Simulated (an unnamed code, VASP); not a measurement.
# Two plane-wave programs on BAs2

```xyz
3
Lattice="4.6103 0.0000 0.0000 -2.3052 3.9926 0.0000 0.0000 0.0000 2.6631" Properties=species:S:1:pos:R:3 pbc="T T T"
B     0.0000    0.0000    0.0000
As    2.3052    1.3309    1.3315
As    0.0000    2.6618    1.3315
```

Alike in both runs: functional PBE; k mesh 12 × 12 × 16; occupations gaussian, width 0.1 eV; no spin polarisation.

The unnamed code relaxed the structure, and its values are those at the end. VASP's run is a single point on that final structure, the one shown.

|  | VASP | unnamed code |
| --- | --- | --- |
| version | VASP 6.6.1 | unnamed code |
| potentials or method | VASP PAW PBE potentials, release 64 (B, As), cutoff 520 eV | scalar-relativistic, plane waves, PAW |
| valence electrons in the cell | 13 | 33 |

|  | VASP | unnamed code | unnamed code less VASP |
| --- | --- | --- | --- |
| gap on the k mesh at the Fermi level (eV) | none | none | - |
| pressure (GPa) | 0.1 | 0.0 | -0.15 |

A gap of «none» marks a metal or a gap that the smearing closes. VASP's potentials hold 13 valence electrons a cell and the unnamed code's 33, so a difference there can come from the potentials and not from the codes.
